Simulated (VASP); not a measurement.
## In3H: single point with PBE

The system is In3H.

```
In H
1.0
     6.04791    0.00000    0.00000
    -3.02396    5.23765    0.00000
     0.00000    0.00000    3.28723
In H
3 1
Direct
  0.50000 0.00000 0.00000
  0.00000 0.50000 0.00000
  0.50000 0.50000 0.00000
  0.00000 0.00000 0.00000
```

The cell was generated, and may not be a known phase.

```yaml
Program: VASP 6.6.1
Task: single point
Functional: PBE
Potentials_or_basis: VASP PAW PBE potentials, release 64 (In_d, H)
Cutoff: 520 eV
k_mesh: 3 × 3 × 6
Occupations: gaussian, width 0.1 eV
Spin: no spin polarisation
```

- Pressure: 0.0 GPa
- Band gap on the k mesh: zero (bands 20 and 21 overlap by 1.74 eV)

Stress tensor (GPa, compression positive):
```
 0.22  0.00  0.00
 0.00  0.22  0.00
 0.00  0.00 -0.33
```

Levels at points of the mesh, in eV from the Fermi level:
```
           k point  band 16  band 17  band 18  band 19  band 20  band 21  band 22  band 23  band 24  band 25
(0.00, 0.00, 0.00)    -8.74    -3.55    -3.55    -3.40    -1.45    -1.21    -1.21     5.34     7.88     8.25
(0.00, 0.00, 0.50)    -6.15    -3.20    -1.47    -0.61    -0.61    -0.32     0.76     0.76     0.87     0.87
```

Wall time 98 s on 1 thread of Oxide Virtual Turin-like Processor (shared host), peak memory 0.19 GiB.

Caveat: the k points lie up to 0.40 Å⁻¹ apart, too coarse for converged energies and pressures of a metal; spin-orbit coupling is left out, which moves the levels of the heavy elements.
